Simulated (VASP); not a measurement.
# CuF (P6_3/mmc) in VASP: single point with HSE06

Aim: the single point of CuF with HSE06.

All numbers are computed with VASP 6.6.1; they aren't measurements. Logs are shortened: lines on timing, memory, paths and dates and some standing lists are left out, and cuts for length are marked.

**1. The cell of the first run**

It takes space group P6_3/mmc (No. 194, hexagonal). The conventional cell has a = 3.609 Å, b = 3.609 Å, c = 5.083 Å, α = 90.00°, β = 90.00°, γ = 120.00°. Cu (site symmetry -6m2) has 5 F at 2.08 to 2.54 Å within 2.8 Å. Within 2.8 Å of F (site symmetry -6m2) lie 5 Cu at 2.08 to 2.54 Å.

**2. Single point, HSE06 (biaxial xy strain +2.9%)**

File POSCAR:

```
CuF
1.0
    3.6086538685      0.0000000000      0.0000000000
   -1.8043269342      3.1251859236      0.0000000000
    0.0000000000      0.0000000000      5.0825198265
Cu F
2 2
Direct
    0.3333333333      0.6666666667      0.2500000000
    0.6666666667      0.3333333333      0.7500000000
    0.6666666667      0.3333333333      0.2500000000
    0.3333333333      0.6666666667      0.7500000000
```

File INCAR.step1:

```
SYSTEM = CuF
PREC = Accurate
ENCUT = 520
EDIFF = 1E-5
ISMEAR = -1
SIGMA = 0.02
LREAL = .False.
LASPH = .True.
NELM = 80
ALGO = Normal
ISIF = 2
LWAVE = .True.
LCHARG = .False.
NBANDS = 26
GGA = PE
KPAR = 4
```

File INCAR.step2:

```
SYSTEM = CuF
PREC = Accurate
ENCUT = 520
EDIFF = 1E-7
ISMEAR = -1
SIGMA = 0.02
LREAL = .False.
LASPH = .True.
NELM = 80
ALGO = Normal
ISIF = 2
LWAVE = .False.
LCHARG = .False.
GGA = PE
LHFCALC = .True.
HFSCREEN = 0.2079
PRECFOCK = Normal
NBANDS = 26
ISTART = 1
KPAR = 4
```

File KPOINTS:

```
regular mesh
0
Gamma
  6 6 4
  0 0 0
```

Potentials or basis: VASP PAW PBE potentials, release 64 (Cu, F).

Run with:

```sh
$ cat potpaw_PBE.64/Cu/POTCAR potpaw_PBE.64/F/POTCAR > POTCAR
$ cp INCAR.step1 INCAR
$ mpirun -np 4 vasp_std > vasp.out
$ cp INCAR.step2 INCAR
$ mpirun -np 4 vasp_std > vasp.out
```

OUTCAR:

```text
SYSTEM = CuF
   PREC = Accurate
   ENCUT = 520
   EDIFF = 1E-7
   ISMEAR = -1
   LREAL = .False.
   LASPH = .True.
   NELM = 80
   ISIF = 2
   GGA = PE
   LHFCALC = .True.
   HFSCREEN = 0.2079
   PRECFOCK = Normal
   ISTART = 1

 ion  position               nearest neighbor table
   1  0.333  0.667  0.250-   3 2.08   3 2.08   3 2.08
   2  0.667  0.333  0.750-   4 2.08   4 2.08   4 2.08
   3  0.667  0.333  0.250-   1 2.08   1 2.08   1 2.08
   4  0.333  0.667  0.750-   2 2.08   2 2.08   2 2.08

  LATTYP: Found a hexagonal cell.
 ALAT       =     3.6086538685
 C/A-ratio  =     1.4084254162

  Lattice vectors:

 A1 = (   3.6086538685,   0.0000000000,   0.0000000000)
 A2 = (  -1.8043269342,   3.1251859236,   0.0000000000)
 A3 = (   0.0000000000,   0.0000000000,   5.0825198265)

Analysis of symmetry for initial positions (statically):
=====================================================================
 Subroutine PRICEL returns:
 Original cell was already a primitive cell.

 Routine SETGRP: Setting up the symmetry group for a
 hexagonal supercell.

 Subroutine GETGRP returns: Found 24 space group operations
 (whereof 12 operations were pure point group operations)
 out of a pool of 24 trial point group operations.

The static configuration has the point symmetry D_3d.
 The point group associated with its full space group is D_6h.

Analysis of symmetry for dynamics (positions and initial velocities):
=====================================================================
 Subroutine PRICEL returns:
 Original cell was already a primitive cell.

 Routine SETGRP: Setting up the symmetry group for a
 hexagonal supercell.

 Subroutine GETGRP returns: Found 24 space group operations
 (whereof 12 operations were pure point group operations)
 out of a pool of 24 trial point group operations.

The dynamic configuration has the point symmetry D_3d.
 The point group associated with its full space group is D_6h.

 Subroutine INISYM returns: Found 24 space group operations
 (whereof 12 operations are pure point group operations),
 and found     1 'primitive' translations

----------------------------------------------------------------------------------------

                                     Primitive cell

  volume of cell :      57.3192

[... 93 lines left out ...]
   NFREE  =      0    steps in history (QN), initial steepest desc. (CG)
   ISIF   =      2    stress and relaxation
   ISYM   =      3    0-nonsym 1-usesym 2-fastsym
   POTIM  = 0.5000    time-step for ionic-motion
   TEBEG  =    0.0;   TEEND  =   0.0 temperature during run
   PSTRESS=    0.0 pullay stress
   NELECT =      36.0000    total number of electrons
   NUPDOWN=      -1.0000    fix difference up-down
   EMIN   =  10.00;   EMAX   =-10.00  energy-range for DOS
   EFERMI =   0.00;   METHOD = LEGACY
   ISMEAR =    -1;   SIGMA  =   0.02  broadening in eV -4-tet -1-fermi 0-gaus
   EFERMI_NEDOS =   21; number of points for ismear=-14 and -15
   IALGO  =     38    algorithm
   IMIX   =      1    mixing-type and parameters
     AMIX     =   0.40;   BMIX     =  1.00
     AMIX_MAG =   1.60;   BMIX_MAG =  1.00
  volume/ion in A,a.u.               =      14.33        96.70
  Fermi-wavevector in a.u.,A,eV,Ry     =   1.401981  2.649361 26.742959  1.965552
  Thomas-Fermi vector in A             =   2.524789
   LORBIT       =      0    0 simple, 1 ext, 2 COOP (PROOUT), +10 PAW based schemes
   GGA     = PE    functional components
   LHFCALC =     T    Hartree Fock is set to
   PRECFOCK=normal    Normal, Fast or Accurate (Low or Medium for compatibility)
   ENCUT4O =  -1.0   cutoff for four orbital integrals eV
   NKREDX  =     1    reduce k-point grid by
   NKREDY  =     1    reduce k-point grid by
   NKREDZ  =     1    reduce k-point grid by
   AEXX    =    0.2500 exact exchange contribution
   HFSCREEN=    0.2079 screening length (either q_TF or 0.3 A-1)
   HFSCREENC=   0.2079 screening length for correlation (either q_TF or 0.3 A-1)
   ENCUTFOCK=  -1.0 apply spherical cutoff to Coloumb kernel
   IVDW    =     0    specifies the selected vdW correction
   LEPSILON=     F    determine dielectric tensor
   LRPA    =     F    only Hartree local field effects (RPA)
 non-spin polarized calculation
  energy-cutoff  :      520.00
  volume of cell :       57.32
 maximum number of plane-waves:      1561
 NGX is ok and might be reduce to    28

 number of electron      36.0000011 magnetization

 Free energy of the ion-electron system (eV)
  ---------------------------------------------------
  ext. energy  EPLUGINS =         0.00000000
  ---------------------------------------------------
  free energy    TOTEN  =       -17.94347955 eV

  energy without entropy =      -17.94347955  energy(sigma->0) =      -17.94347955

 E-fermi :   1.8060     XC(G=0):  -7.8844

 val. band max:        1.4799849418   @ k =   0.0000   0.0000   0.0000
 cond. band min:       2.0856121543   @ k =   0.0000   0.0000   0.0000
 fundamental gap:      0.6056272125
 Fermi energy:         1.8060071720

 k-point     1 :       0.0000    0.0000    0.0000
  band No.  band energies     occupation
      1     -24.6980      2.00000
      2     -24.4818      2.00000
      3      -5.3891      2.00000
      4      -5.1580      2.00000
      5      -5.1580      2.00000
      6      -4.9402      2.00000
[... 598 lines left out ...]
     25      17.1292      0.00000
     26      17.1292      0.00000

------------------------ aborting loop because EDIFF is reached ----------------------------------------

  FORCE on cell =-STRESS in cart. coord.  units (eV):
  Direction    XX          YY          ZZ          XY          YZ          ZX
  --------------------------------------------------------------------------------------
  -------------------------------------------------------------------------------------
  Total       -0.5124315     -0.5124315      0.2037248     -0.0000000     -0.0000000      0.0000000
  in kB      -14.3234026    -14.3234026      5.6944837     -0.0000000     -0.0000000      0.0000000
  external PRESSURE =      -7.6507739 kB  Pullay stress =       0.0000000 kB

 VOLUME and BASIS-vectors are now :
 -----------------------------------------------------------------------------
  energy-cutoff  :      520.00
  volume of cell :       57.32
      direct lattice vectors                 reciprocal lattice vectors
     3.608653868  0.000000000  0.000000000     0.277111642  0.159990481  0.000000000
    -1.804326934  3.125185924  0.000000000     0.000000000  0.319980963  0.000000000
     0.000000000  0.000000000  5.082519826     0.000000000  0.000000000  0.196752799

 POSITION                                       TOTAL-FORCE (eV/Angst)
 -----------------------------------------------------------------------------------
     -0.00000      2.08346      1.27063         0.000000      0.000000     -0.000000
      1.80433      1.04173      3.81189         0.000000     -0.000000      0.000000
      1.80433      1.04173      1.27063        -0.000000      0.000000      0.000000
     -0.00000      2.08346      3.81189        -0.000000     -0.000000      0.000000
 -----------------------------------------------------------------------------------
    total drift:                                0.000000      0.000000      0.000000

  FREE ENERGIE OF THE ION-ELECTRON SYSTEM (eV)
  ---------------------------------------------------
  free  energy   TOTEN  =       -17.9434795528 eV

  energy  without entropy=      -17.9434795451  energy(sigma->0) =      -17.94347955
```

OSZICAR.step1:

```text
N       E                     dE             d eps       ncg     rms          rms(c)
DAV:   1     0.364741468648E+03    0.36474E+03   -0.17540E+04  1116   0.198E+03
DAV:   2     0.327864352219E+02   -0.33196E+03   -0.30966E+03  1152   0.402E+02
DAV:   3    -0.142967313627E+02   -0.47083E+02   -0.45460E+02  1328   0.173E+02
DAV:   4    -0.158702049310E+02   -0.15735E+01   -0.15620E+01  1356   0.334E+01
DAV:   5    -0.158956450249E+02   -0.25440E-01   -0.25431E-01  1304   0.386E+00    0.787E+00
DAV:   6    -0.147908551538E+02    0.11048E+01   -0.81292E+00  1494   0.487E+01    0.584E+00
DAV:   7    -0.142870118011E+02    0.50384E+00   -0.27704E+00  1450   0.344E+01    0.168E+00
DAV:   8    -0.142769492897E+02    0.10063E-01   -0.16515E-01  1564   0.423E+00    0.846E-01
DAV:   9    -0.142669124447E+02    0.10037E-01   -0.31825E-02  1360   0.250E+00    0.225E-01
DAV:  10    -0.142668565564E+02    0.55888E-04   -0.62659E-03  1484   0.121E+00    0.136E-01
DAV:  11    -0.142669343737E+02   -0.77817E-04   -0.12956E-03  1512   0.743E-01    0.788E-02
DAV:  12    -0.142668362637E+02    0.98110E-04   -0.29610E-04  1362   0.178E-01    0.986E-03
DAV:  13    -0.142668403455E+02   -0.40818E-05   -0.29484E-05  1020   0.456E-02
   1 F= -.14266840E+02 E0= -.14264636E+02  d E =-.440854E-02
```

Wall time 71 min (4 MPI ranks of Intel Xeon Platinum 8259CL at 2.50GHz (Skylake/Cascade Lake), shared host); peak memory 0.32 GiB.

Results:

- Free energy: -17.9435 eV
- Pressure: -0.8 GPa
- Band gap on the k mesh: 0.61 eV

Stress tensor (GPa, compression positive):
```
-1.43  0.00  0.00
 0.00 -1.43  0.00
 0.00  0.00  0.57
```

Levels at points of the mesh, in eV from the valence-band top:
```
           k point  band 15  band 16  band 17  band 18  band 19  band 20  band 21  band 22
(0.00, 0.00, 0.00)    -0.02    -0.02     0.00     0.00     0.61     5.90     7.28    13.12
(0.50, 0.00, 0.00)    -0.76    -0.69    -0.65    -0.53     5.15     5.89     8.69     9.62
(0.00, 0.00, 0.50)    -0.01    -0.01    -0.01    -0.01     2.55     2.55    11.70    11.70
(0.50, 0.00, 0.50)    -0.58    -0.58    -0.48    -0.48     6.03     6.03     7.20     7.20
```

Caveat: the cell differs from its parent crystal (biaxial xy strain +2.9%); the PAW data sets were made with another functional, which shifts forces and pressure a little. A k mesh can miss the band edges.
